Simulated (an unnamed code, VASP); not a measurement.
## Two plane-wave programs on MgF2

The input INCAR:

```
ALGO = Normal
EDIFF = 1E-6
ENCUT = 600
GGA = PE
GGA_COMPAT = False
ISIF = 2
ISMEAR = -1
LASPH = True
LCHARG = False
LREAL = False
LWAVE = False
NBANDS = 25
NELM = 120
PREC = Accurate
SIGMA = 0.02
```

The input KPOINTS:

```
k-points
0
Gamma
  6 6 8
```

The input POSCAR:

```
MgF2
1.0
    4.5295756747      0.0000000000      0.0000000000
    0.0000000000      4.5295756747      0.0000000000
    0.0000000000      0.0000000000      2.9851895244
Mg F
2 4
Direct
    0.0000000000      0.0000000000      0.0000000000
    0.5000000000      0.5000000000      0.5000000000
    0.3018831708      0.3018831708      0.0000000000
    0.1981168292      0.8018831708      0.5000000000
    0.8018831708      0.1981168292      0.5000000000
    0.6981168292      0.6981168292      0.0000000000
```

Input for the unnamed code:

```yaml
crystal:
  lattice:
    - [4.5295756747, 0.0, 0.0]
    - [0.0, 4.5295756747, 0.0]
    - [0.0, 0.0, 2.9851895244]
  atoms:
    - { symbol: Mg, position: [0.0, 0.0, 0.0] }
    - { symbol: Mg, position: [0.5, 0.5, 0.5] }
    - { symbol: F, position: [0.3018831708, 0.3018831708, 0.0] }
    - { symbol: F, position: [0.1981168292, 0.8018831708, 0.5] }
    - { symbol: F, position: [0.8018831708, 0.1981168292, 0.5] }
    - { symbol: F, position: [0.6981168292, 0.6981168292, 0.0] }
kpoints:
  mp_grid: { grid: [6, 6, 8] }
  band_path:
    path:
      - [0.0, 0.0, 0.0]
      - [0.0, 0.5, 0.0]
      - [0.5, 0.5, 0.0]
      - [0.0, 0.0, 0.5]
      - [0.0, 0.5, 0.5]
      - [0.5, 0.5, 0.5]
    npoints: 1
hamiltonian:
  xc: pbe
scf:
  occupations: { method: fermi_dirac, width: 0.02 }
  n_extra_bands: 5
output:
  forces: true
  stress: true
  eigenvalues: true
```

Change from the starting cell: hydrostatic strain -2.0%.

Alike in both runs: task single point; functional PBE; k mesh 6 × 6 × 8; occupations fermi-dirac, width 0.02 eV; no spin polarisation.

|  | VASP | unnamed code |
| --- | --- | --- |
| version | VASP 6.6.1 | unnamed code |
| potentials or method | VASP PAW PBE potentials, release 64 (Mg, F) | plane waves, PAW |
| plane-wave cutoff (eV) | 600 | 420 |
| valence electrons in the cell | 32 | 48 |

|  | VASP | unnamed code | unnamed code less VASP |
| --- | --- | --- | --- |
| gap on the k mesh at the Fermi level (eV) | 7.55 | 7.59 | +0.038 |
| pressure (GPa) | 11.5 | 12.7 | +1.13 |
| traceless stress, the component that is largest in VASP (GPa) | 0.75 | 0.80 | +0.052 |
| rms of the force components (eV/Å) | 0.011 | 0.012 | +0.0010 |

Atom by atom the forces differ by 0.001 eV/Å (rms over components). VASP's potentials hold 32 valence electrons a cell and the unnamed code's 48, so a difference there can come from the potentials and not from the codes.

How long it took:

- unnamed code: 1.8 s of wall time on 2 threads of an AMD EPYC 7R13 (Zen 3), started by `dft run input.yaml --threads 2 --pin off --max-ram 29491MiB --backend cpu --events-out ev --progress --plain --runs-dir out`.

Each run was timed once on a host shared with other jobs, which can slow it. A time includes anything else that the run computed. The unnamed code was a development build.
